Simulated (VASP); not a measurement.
The system is CuO.

```xyz
2
Lattice="0.0000 2.1444 2.1444 2.1444 0.0000 2.1444 2.1444 2.1444 0.0000" Properties=species:S:1:pos:R:3 pbc="T T T"
Cu    2.0074    2.0104    0.1235
O     2.2814    2.2784    2.0209
```

Base run:

```yaml
Program: VASP 6.6.1
Functional: RPBE
Potentials_or_basis: VASP PAW PBE potentials, release 64 (Cu_sv_GW, O)
Cutoff: 820 eV
k_mesh: 11 × 11 × 11
Occupations: fermi-dirac, width 0.05 eV
Spin: no spin polarisation
```

Its results: band gap on the k mesh zero (an odd number of electrons rules out a gap without spin polarisation); pressure 14.7 GPa; largest force 0.766 eV/Å.

**Question.** The run is repeated on the same cell with these changes: functional from RPBE to BLYP. What comes out?

**Answer.** Band gap on the k mesh zero (an odd number of electrons rules out a gap without spin polarisation); pressure 17.1 GPa; largest force 0.797 eV/Å.

Caveats: the cell stands under pressure; the PAW data sets were made with another functional, which shifts forces and pressure a little; an odd number of electrons without spin polarisation forces a metal; a magnetic or distorted state may lie lower; semilocal functionals often make such compounds metallic where correlation or magnetic order opens a gap, which also shifts bond lengths.

Wall times with 2 atoms in the input: BLYP single point, 8.9 min; RPBE single point, 10 min. They ran on one MPI rank of Intel Xeon Platinum 8375C (Ice Lake). Launch command: `mpirun -np 1 vasp_std > vasp.out`. This isn't a like-for-like benchmark. The hosts were shared with other jobs.
